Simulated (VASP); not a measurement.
A run of VASP 6.6.1 is set up as follows.

Contents of INCAR:

```
SYSTEM = NiPt
PREC     = Accurate       ! precision mode
ENCUT    = 520            ! plane-wave cutoff, eV
EDIFF    = 1E-7           ! SCF threshold, eV
ISMEAR   = -1             ! smearing method
SIGMA    = 0.1            ! smearing width, eV
LREAL    = .FALSE.        ! projectors in reciprocal space
LASPH    = .TRUE.         ! aspherical terms in the spheres
NELM     = 150            ! most SCF steps
ALGO     = Normal         ! electronic algorithm
ISIF     = 2              ! what is computed and relaxed
LWAVE    = .FALSE.        ! write WAVECAR
LCHARG   = .FALSE.        ! write CHGCAR
MAGMOM   = 0 0 -0.7 0 0 -0.2 ! initial moments
LORBIT   = 11             ! projections on sites
LSORBIT  = .TRUE.         ! spin-orbit coupling
GGA_COMPAT= .FALSE.      
LORBMOM  = .TRUE.       
LMAXMIX  = 4              ! l up to which the mixer works
GGA      = CA             ! functional
NBANDS   = 32             ! bands
```

Contents of KPOINTS:

```
regular mesh
0
G
  9 9 9
  0 0 0
```

The input POSCAR:

```
NiPt
1.0
    1.3535998424      0.7815012334      4.2296453483
   -1.3535998424      0.7815012334      4.2296453483
    0.0000000000     -1.5630024668      4.2296453483
Ni Pt
1 1
Direct
    0.0000000000      0.0000000000      0.0000000000
    0.5000000000      0.5000000000      0.5000000000
```

Potentials or basis: VASP PAW LDA potentials, release 64 (Ni, Pt).

The run is started by

```console
$ cat potpaw_LDA.64/Ni/POTCAR potpaw_LDA.64/Pt/POTCAR > POTCAR
$ mpirun -np 1 vasp_ncl > vasp.out
```

Q: Estimate the pressure.

A: -13.1 GPa.

Q: What does it give for the net moment?

A: 0.75 μB per cell.

Stress tensor (GPa, compression positive):
```
-13.27   0.00   0.00
  0.00 -13.27   0.00
  0.00   0.00 -12.83
```

Caveat: the cell stands under tension.

The LDA single point with spin-orbit coupling behind this (2 atoms in its input) took 6 min (wall time) on one MPI rank of Intel Xeon 6975P-C (Granite Rapids). The host was shared with other jobs.
